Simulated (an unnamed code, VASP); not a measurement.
# TiN in VASP and in the unnamed code

Contents of INCAR:

```
SYSTEM = TiN
ALGO = Normal
EDIFF = 1E-7
EDIFFG = -0.002
ENCUT = 600
GGA_COMPAT = .FALSE.
IBRION = 2
ISIF = 3
ISMEAR = 0
LASPH = .TRUE.
LCHARG = .FALSE.
LREAL = .FALSE.
LWAVE = .FALSE.
NELM = 120
NELMIN = 4
NSW = 100
PREC = Accurate
SIGMA = 0.1
```

Contents of KPOINTS:

```
k-points
0
G
  18 18 18
  0 0 0
```

Contents of POSCAR:

```
TiN
1.0
    0.0000000000      2.0864398374      2.0864398374
    2.0864398374      0.0000000000      2.0864398374
    2.0864398374      2.0864398374      0.0000000000
Ti N
1 1
Direct
    0.0000000000      0.0000000000      0.0000000000
    0.5000000000      0.5000000000      0.5000000000
```

Input for the unnamed code:

```yaml
crystal:
  lattice:
    - [0.0, 2.0864398374, 2.0864398374]
    - [2.0864398374, 0.0, 2.0864398374]
    - [2.0864398374, 2.0864398374, 0.0]
  atoms:
    - { symbol: Ti, position: [0.0, 0.0, 0.0] }
    - { symbol: "N", position: [0.5, 0.5, 0.5] }
basis:
  ecutwfc: 420
kpoints:
  mp_grid: { grid: [18, 18, 18] }
hamiltonian:
  xc: lda
  pseudopotentials: { kind: paw, paw: { folder: soft_1 } }
scf:
  occupations: { method: gaussian, width: 0.1 }
output:
  forces: true
  stress: true
  eigenvalues: true
  write_density: true
  write_potential: true
  elf: true
  volumetric_format: npy
relax:
  adjacent_minimum: "off"
  f_tol: 0.002
  max_steps: 80
  cell: { stress_tol: 0.02 }
```

Alike in both runs: task relaxation of cell and atoms; functional LDA; k mesh 18 × 18 × 18; occupations gaussian, width 0.1 eV; no spin polarisation.

|  | VASP | unnamed code |
| --- | --- | --- |
| version | VASP 6.6.1 | unnamed code |
| potentials or method | VASP PAW LDA potentials, release 64 (Ti_sv, N), cutoff 600 eV | scalar-relativistic, plane waves, PAW |
| valence electrons in the cell | 17 | 17 |

```tsv
	VASP	unnamed code	unnamed code less VASP
gap on the k mesh at the Fermi level, each at its own relaxed structure (eV)	none	none	-
relaxed volume (Å³/atom)	9.10	9.08	-0.027
relaxed cell length with the largest relative difference (Å)	2.953	2.950	-0.0030
```

LDA's correlation is that of Perdew and Zunger in VASP and of Perdew and Wang (1992) in the unnamed code. A gap of «none» marks a metal or a gap that the smearing closes.

How long it took:

|  | VASP | unnamed code |
| --- | --- | --- |
| wall time | not given | 4.1 s |
| run on | 1 core | 4 threads |
| processor | Intel Xeon Platinum 8488C (Sapphire Rapids) | Arm Neoverse V1 |
| launch command | `mpirun -np 1 vasp_std > vasp.out` | `dft run input.yaml --threads 4 --pin off --max-ram 11264MiB --backend cpu --events-out ev --progress --plain --runs-dir out` |

Each time is that of a single run on a shared host, so it is rough. The unnamed code's time covers its whole relaxation, of 4 steps. The unnamed code was a development build.
